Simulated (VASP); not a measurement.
# Si2Mo (Cm) in VASP: a series of runs

Si2Mo is run at these levels: PBE; tasks: single point.

Program: VASP 6.6.1. These are calculated values, not measurements. Logs are shortened: lines on timing, memory, paths and dates and some standing lists are left out, and cuts for length are marked.

### Step 1. The cell of the first run

Symmetry: Cm, No. 8, monoclinic system. Conventional cell: a = 8.505 Å, b = 3.217 Å, c = 3.217 Å, α = 90.00°, β = 112.22°, γ = 90.00°. Within 3.3 Å of Si (site symmetry m) lie 5 Mo at 2.41 to 2.86 Å and 9 Si at 2.50 to 3.22 Å. Within 3.3 Å of Si (site symmetry m) lie 9 Si at 2.50 to 3.22 Å and 5 Mo at 2.54 to 2.70 Å. Mo (site symmetry m) has 10 Si at 2.41 to 2.86 Å and 4 Mo at 3.22 Å within 3.3 Å.

### Step 2. Single point, PBE (atoms displaced along several vibrational modes)

INCAR reads:

```
ALGO = Normal
EDIFF = 1E-6
ENCUT = 520
GGA = PE
ISIF = 2
ISMEAR = 0
LASPH = T
LCHARG = F
LREAL = F
LWAVE = F
NBANDS = 18
NELM = 60
PREC = Accurate
SIGMA = 0.15
```

KPOINTS reads:

```
k-points
0
Gamma
  18 18 18
```

POSCAR reads:

```
Si2Mo
1.0
   -1.6084858705      1.6084858705      3.9366136217
    1.6084858705     -1.6084858705      3.9366136217
    1.6084858705      1.6084858705     -3.9366136217
Si Mo
2 1
Direct
    0.3350971189      0.2480587416     -0.0870383773
    0.6649028811      0.6518471245     -0.0130557566
    0.0000000000      0.0292980068      0.0292980068
```

Potentials or basis: VASP PAW PBE potentials, release 64 (Si, Mo_sv).

Command:

```
$ cat potpaw_PBE.64/Si/POTCAR potpaw_PBE.64/Mo_sv/POTCAR > POTCAR
$ mpirun -np 1 vasp_std > vasp.out
```

OUTCAR:

```text
EDIFF = 1E-6
   ENCUT = 520
   GGA = PE
   ISIF = 2
   ISMEAR = 0
   LASPH = T
   LREAL = F
   NELM = 60
   PREC = Accurate

 ion  position               nearest neighbor table
   1  0.335  0.248  0.913-   3 2.41   3 2.41   2 2.50   2 2.50   2 2.61   3 2.66   2 2.79   2 2.79
                             3 2.86   3 2.86
   2  0.665  0.652  0.987-   1 2.50   1 2.50   3 2.54   3 2.54   1 2.61   3 2.64   3 2.70   3 2.70
                             1 2.79   1 2.79
   3  0.000  0.029  0.029-   1 2.41   1 2.41   2 2.54   2 2.54   2 2.64   1 2.66   2 2.70   2 2.70
                             1 2.86   1 2.86

  LATTYP: Found a body centered tetragonal cell.
 ALAT       =     3.2169717410
 C/A-ratio  =     2.4474032964

  Lattice vectors:

 A1 = (  -1.6084858705,   1.6084858705,   3.9366136217)
 A2 = (   1.6084858705,  -1.6084858705,   3.9366136217)
 A3 = (   1.6084858705,   1.6084858705,  -3.9366136217)

Analysis of symmetry for initial positions (statically):
=====================================================================
 Subroutine PRICEL returns:
 Original cell was already a primitive cell.

 Routine SETGRP: Setting up the symmetry group for a
 body centered tetragonal supercell.

 Subroutine GETGRP returns: Found  2 space group operations
 (whereof  2 operations were pure point group operations)
 out of a pool of 16 trial point group operations.

The static configuration has the point symmetry C_1h.

Analysis of symmetry for dynamics (positions and initial velocities):
=====================================================================
 Subroutine PRICEL returns:
 Original cell was already a primitive cell.

 Routine SETGRP: Setting up the symmetry group for a
 body centered tetragonal supercell.

 Subroutine GETGRP returns: Found  2 space group operations
 (whereof  2 operations were pure point group operations)
 out of a pool of 16 trial point group operations.

The dynamic configuration has the point symmetry C_1h.

 Subroutine INISYM returns: Found  2 space group operations
 (whereof  2 operations are pure point group operations),
 and found     1 'primitive' translations

----------------------------------------------------------------------------------------

                                     Primitive cell

  volume of cell :      40.7396

  direct lattice vectors                    reciprocal lattice vectors
    -1.608485871  1.608485871  3.936613622     0.000000000  0.310851347  0.127012719
     1.608485871 -1.608485871  3.936613622     0.310851347  0.000000000  0.127012719
     1.608485871  1.608485871 -3.936613622     0.310851347  0.310851347  0.000000000

  length of vectors
     4.546578977  4.546578977  4.546578977     0.335798736  0.335798736  0.439610191

  position of ions in fractional coordinates (direct lattice)
     0.335097119  0.248058742  0.912961623
     0.664902881  0.651847125  0.986944243
     0.000000000  0.029298007  0.029298007

  ion indices of the primitive-cell ions
   primitive index   ion index
                 1           1
                 2           2
                 3           3

----------------------------------------------------------------------------------------

 KPOINTS: k-points

Automatic generation of k-mesh.
 Grid dimensions read from file:
 generate k-points for:   18   18   18

 Generating k-lattice:

  Cartesian coordinates                     Fractional coordinates (reciprocal lattice)
     0.000000000  0.017269519  0.007056262     0.055555556  0.000000000 -0.000000000
     0.017269519  0.000000000  0.007056262     0.000000000  0.055555556 -0.000000000
     0.017269519  0.017269519  0.000000000     0.000000000  0.000000000  0.055555556

  Length of vectors
     0.018655485  0.018655485  0.024422788

  Shift w.r.t. Gamma in fractional coordinates (k-lattice)
     0.000000000  0.000000000  0.000000000

 Subroutine IBZKPT returns following result:
 ===========================================

 Found   1550 irreducible k-points:

 Following reciprocal coordinates:
            Coordinates               Weight
  0.000000  0.000000  0.000000      1.000000
  0.055556 -0.000000  0.000000      4.000000
 -0.000000  0.055556  0.000000      2.000000
  0.055556 -0.000000 -0.055556      2.000000
  0.111111 -0.000000  0.000000      4.000000
 -0.000000  0.111111  0.000000      2.000000
[... 16 lines left out ...]
  0.444444  0.000000 -0.000000      4.000000
  0.000000  0.444444 -0.000000      2.000000
 [... further k-points ...]
   k-points           NKPTS =   1550   k-points in BZ     NKDIM =   1550   number of bands    NBANDS=     18
   number of dos      NEDOS =    301   number of ions     NIONS =      3
   total plane-waves  NPLWV =  46656
   dimension x,y,z NGX =    36 NGY =   36 NGZ =   36
   dimension x,y,z NGXF=    72 NGYF=   72 NGZF=   72
   ions per type =               2   1
   NGX,Y,Z   is equivalent  to a cutoff of  13.16, 13.16, 13.16 a.u.
   NGXF,Y,Z  is equivalent  to a cutoff of  26.33, 26.33, 26.33 a.u.
 SYSTEM =  unknown system
   PREC   = accura    normal or accurate (medium, high low for compatibility)
   ISTART =      0    job   : 0-new  1-cont  2-samecut
   ICHARG =      2    charge: 1-file 2-atom 10-const
   ISPIN  =      1    spin polarized calculation?
   LNONCOLLINEAR =      F non collinear calculations
   LSORBIT =      F    spin-orbit coupling
   LASPH  =      T    aspherical Exc in radial PAW
   ENCUT  =  520.0 eV  38.22 Ry    6.18 a.u.   8.45  8.45  8.45*2*pi/ulx,y,z
   NELM   =     60;   NELMIN=  2; NELMDL= -5     # of ELM steps
   EDIFF  = 0.1E-05   stopping-criterion for ELM
   LREAL  =      F    real-space projection
   EDIFFG = 0.1E-04   stopping-criterion for IOM
   NSW    =      0    number of steps for IOM
   IBRION =     -1    ionic relax: 0-MD 1-quasi-New 2-CG
   NFREE  =      0    steps in history (QN), initial steepest desc. (CG)
   ISIF   =      2    stress and relaxation
   ISYM   =      2    0-nonsym 1-usesym 2-fastsym
   POTIM  = 0.5000    time-step for ionic-motion
   TEBEG  =    0.0;   TEEND  =   0.0 temperature during run
   PSTRESS=    0.0 pullay stress
   NELECT =      22.0000    total number of electrons
   NUPDOWN=      -1.0000    fix difference up-down
   EMIN   =  10.00;   EMAX   =-10.00  energy-range for DOS
   EFERMI =   0.00;   METHOD = LEGACY
   ISMEAR =     0;   SIGMA  =   0.15  broadening in eV -4-tet -1-fermi 0-gaus
   EFERMI_NEDOS =   21; number of points for ismear=-14 and -15
   IALGO  =     38    algorithm
   IMIX   =      4    mixing-type and parameters
     AMIX     =   0.40;   BMIX     =  1.00
     AMIX_MAG =   1.60;   BMIX_MAG =  1.00
  volume/ion in A,a.u.               =      13.58        91.64
  Fermi-wavevector in a.u.,A,eV,Ry     =   1.333143  2.519274 24.181218  1.777269
  Thomas-Fermi vector in A             =   2.462024
   LORBIT       =      0    0 simple, 1 ext, 2 COOP (PROOUT), +10 PAW based schemes
   GGA     = PE    functional components
   LHFCALC =     F    Hartree Fock is set to
   AEXX    =    0.0000 exact exchange contribution
   IVDW    =     0    specifies the selected vdW correction
   LEPSILON=     F    determine dielectric tensor
   LRPA    =     F    only Hartree local field effects (RPA)
 non-spin polarized calculation
 Gauss-broadening in eV      SIGMA  =   0.15
  energy-cutoff  :      520.00
  volume of cell :       40.74
 maximum number of plane-waves:      1134
 NGX is ok and might be reduce to    36

 number of electron      22.0000000 magnetization

 Free energy of the ion-electron system (eV)
  ---------------------------------------------------
  ext. energy  EPLUGINS =         0.00000000
  ---------------------------------------------------
  free energy    TOTEN  =       -22.81021140 eV

  energy without entropy =      -22.80723765  energy(sigma->0) =      -22.80872452

 E-fermi :  12.0667     XC(G=0): -12.3462

 val. band max:       12.0649037577   @ k =  -0.1667  -0.1667   0.1111
 cond. band min:      12.0755307589   @ k =  -0.4444   0.5000   0.3333
 fundamental gap:      0.0106270012
 Fermi energy:        12.0666911676

 k-point     1 :       0.0000    0.0000    0.0000
  band No.  band energies     occupation
      1     -48.6206      2.00000
      2     -22.8265      2.00000
      3     -22.7294      2.00000
      4     -22.6563      2.00000
      5      -1.2833      2.00000
      6       5.7557      2.00000
[... 10 lines left out ...]
     17      17.0597      0.00000
     18      17.9172      0.00000

 k-point     2 :       0.0556   -0.0000    0.0000
  band No.  band energies     occupation
      1     -48.6200      2.00000
      2     -22.8259      2.00000
      3     -22.7371      2.00000
      4     -22.6556      2.00000
      5      -1.2276      2.00000
      6       5.7586      2.00000
[... 10 lines left out ...]
     17      17.4388      0.00000
     18      17.9732      0.00000

 k-point     3 :      -0.0000    0.0556    0.0000
  band No.  band energies     occupation
      1     -48.6201      2.00000
      2     -22.8271      2.00000
      3     -22.7287      2.00000
      4     -22.6625      2.00000
      5      -1.2294      2.00000
      6       5.7447      2.00000
[... 10 lines left out ...]
     17      17.1148      0.00000
     18      18.2016      0.00000

 k-point     4 :       0.0556   -0.0000   -0.0556
  band No.  band energies     occupation
      1     -48.6201      2.00000
      2     -22.8274      2.00000
      3     -22.7287      2.00000
      4     -22.6623      2.00000
      5      -1.2280      2.00000
      6       5.7668      2.00000
[... 375 lines left out ...]
      4     -22.7094      2.00000
      5       1.1710      2.00000
      6       4.2436      2.00000
[... 10 lines left out ...]
     17      19.1030      0.00000
     18      20.0984      0.00000

 k-point    23 :       0.4444    0.0000   -0.0000
  band No.  band energies     occupation
      1     -48.6034      2.00000
      2     -22.9728      2.00000
      3     -22.8063      2.00000
      4     -22.6347      2.00000
      5       1.8535      2.00000
      6       3.2343      2.00000
[... 10 lines left out ...]
     17      18.8095      0.00000
     18      19.8940      0.00000

 k-point    24 :       0.0000    0.4444   -0.0000
  band No.  band energies     occupation
      1     -48.6040      2.00000
      2     -22.9355      2.00000
      3     -22.7616      2.00000
      4     -22.7074      2.00000
      5       1.6505      2.00000
      6       3.3353      2.00000
[... 10 lines left out ...]
     17      18.0574      0.00000
     18      19.2280      0.00000

 [... further k-points ...]

------------------------ aborting loop because EDIFF is reached ----------------------------------------

  FORCE on cell =-STRESS in cart. coord.  units (eV):
  Direction    XX          YY          ZZ          XY          YZ          ZX
  --------------------------------------------------------------------------------------
  -------------------------------------------------------------------------------------
  Total        1.0427220      2.4600340      1.2599296      0.0000000      0.0000000     -0.3756889
  in kB       41.0073610     96.7463081     49.5495351      0.0000000      0.0000000    -14.7748023
  external PRESSURE =      62.4344014 kB  Pullay stress =       0.0000000 kB

 VOLUME and BASIS-vectors are now :
 -----------------------------------------------------------------------------
  energy-cutoff  :      520.00
  volume of cell :       40.74
      direct lattice vectors                 reciprocal lattice vectors
    -1.608485871  1.608485871  3.936613622     0.000000000  0.310851347  0.127012719
     1.608485871 -1.608485871  3.936613622     0.310851347  0.000000000  0.127012719
     1.608485871  1.608485871 -3.936613622     0.310851347  0.310851347  0.000000000

 POSITION                                       TOTAL-FORCE (eV/Angst)
 -----------------------------------------------------------------------------------
      1.32849      1.60849     -1.29832         2.428437      0.000000     -0.730875
      1.56649      1.60849      1.29832        -0.050175     -0.000000     -0.213908
      0.09425      0.00000      0.00000        -2.378261      0.000000      0.944783
 -----------------------------------------------------------------------------------
    total drift:                               -0.000223     -0.000000      0.000036

  FREE ENERGIE OF THE ION-ELECTRON SYSTEM (eV)
  ---------------------------------------------------
  free  energy   TOTEN  =       -22.8102113985 eV

  energy  without entropy=      -22.8072376503  energy(sigma->0) =      -22.80872452
```

Run time: 14 min. Hardware: 1 thread of AMD EPYC 9R45 (Zen 5), shared host; peak memory 1.1 GiB.

Results:

| Property | Result |
| --- | --- |
| Free energy | -22.8102 eV |
| Pressure | 6.2 GPa |
| Largest force | 2.559 eV/Å |
| Band gap on the k mesh | zero (bands 11 and 12 overlap by 0.52 eV) |

Forces in eV/Å, atoms in the order of the input:
```
Si   2.428  0.000 -0.731
Si  -0.050  0.000 -0.214
Mo  -2.378  0.000  0.945
```

Stress tensor (GPa, compression positive):
```
 4.10  0.00 -1.48
 0.00  9.67  0.00
-1.48  0.00  4.95
```

Levels at points of the mesh, in eV from the Fermi level:
| k point | band 8 | band 9 | band 10 | band 11 | band 12 | band 13 | band 14 | band 15 |
| --- | --- | --- | --- | --- | --- | --- | --- | --- |
| (0.00, 0.00, 0.00) | -3.13 | -2.82 | -2.28 | 0.22 | 2.21 | 3.03 | 3.68 | 3.84 |
| (0.50, 0.00, 0.00) | -4.55 | -2.68 | -2.17 | -0.52 | 2.10 | 3.09 | 3.94 | 4.33 |
| (0.00, 0.50, 0.00) | -4.02 | -2.75 | -2.47 | -0.66 | 2.24 | 3.73 | 3.80 | 4.44 |
| (0.50, 0.00, 0.50) | -4.44 | -2.54 | -2.40 | -0.84 | 2.30 | 2.44 | 3.87 | 4.17 |
| (0.50, 0.50, 0.00) | -4.86 | -4.34 | -3.04 | -1.19 | 2.22 | 2.52 | 2.89 | 3.60 |
| (0.50, 0.50, 0.50) | -2.31 | -1.02 | -0.60 | -0.57 | 0.12 | 0.68 | 4.54 | 4.81 |

Caveat: the cell differs from its parent crystal (atoms displaced along several vibrational modes); the stress differs along the axes, from 4 to 10 GPa; forces of over 1 eV/Å act on the atoms, so gaps and moduli don't describe the material at rest.

### Step 3. Single point, PBE (atoms displaced along several vibrational modes)

INCAR reads:

```
  PREC = Accurate
  ENCUT = 520
  EDIFF = 1E-6
  ISMEAR = 0
  SIGMA = 0.15
  LREAL = False
  LASPH = True
  NELM = 80
  ALGO = Normal
  ISIF = 2
  LWAVE = False
  LCHARG = False
  GGA = PE
  NBANDS = 18
```

KPOINTS reads:

```
Automatic mesh
0
Gamma
  18 18 18
```

POSCAR reads:

```
Si2Mo
1.0
   -1.6084858705      1.6084858705      3.9366136217
    1.6084858705     -1.6084858705      3.9366136217
    1.6084858705      1.6084858705     -3.9366136217
Si Mo
2 1
Direct
    0.3350971189      0.2603995401     -0.0746975788
    0.6649028811      0.6395063260     -0.0253965551
    0.0000000000      0.0292980068      0.0292980068
```

Potentials or basis: VASP PAW PBE potentials, release 64 (Si, Mo_sv).

Command:

```
$ cat potpaw_PBE.64/Si/POTCAR potpaw_PBE.64/Mo_sv/POTCAR > POTCAR
$ mpirun -np 1 vasp_std > vasp.out
```

Wall time 12 min (1 thread of Intel Xeon 6975P-C (Granite Rapids), shared host); peak memory 1.1 GiB.

Results (log left out):

| Item | Value |
| --- | --- |
| Free energy | -22.8923 eV |
| Pressure | 5.3 GPa |
| Largest force | 2.473 eV/Å |
| Band gap on the k mesh | zero (bands 11 and 12 overlap by 0.52 eV) |

Forces in eV/Å, atoms in the order of the input:
```
Si   2.023  0.000 -0.632
Si   0.368  0.000 -0.001
Mo  -2.391  0.000  0.633
```

Stress tensor (GPa, compression positive):
```
 3.73  0.00 -0.99
 0.00  8.11  0.00
-0.99  0.00  4.07
```

Levels at points of the mesh, in eV from the Fermi level:
| k point | band 8 | band 9 | band 10 | band 11 | band 12 | band 13 | band 14 | band 15 |
| --- | --- | --- | --- | --- | --- | --- | --- | --- |
| (0.00, 0.00, 0.00) | -3.13 | -2.75 | -2.29 | 0.21 | 2.31 | 3.09 | 3.66 | 3.86 |
| (0.50, 0.00, 0.00) | -4.54 | -2.63 | -2.19 | -0.53 | 2.13 | 3.12 | 3.96 | 4.34 |
| (0.00, 0.50, 0.00) | -4.08 | -2.66 | -2.47 | -0.67 | 2.26 | 3.62 | 3.80 | 4.38 |
| (0.50, 0.00, 0.50) | -4.37 | -2.51 | -2.42 | -0.79 | 2.30 | 2.69 | 3.90 | 4.18 |
| (0.50, 0.50, 0.00) | -4.99 | -4.35 | -3.04 | -1.16 | 2.25 | 2.58 | 2.87 | 3.62 |
| (0.50, 0.50, 0.50) | -2.27 | -0.90 | -0.59 | -0.59 | 0.07 | 0.70 | 4.66 | 4.85 |

Caveat: the cell differs from its parent crystal (atoms displaced along several vibrational modes); the cell stands under pressure; forces of over 1 eV/Å act on the atoms, so gaps and moduli don't describe the material at rest.
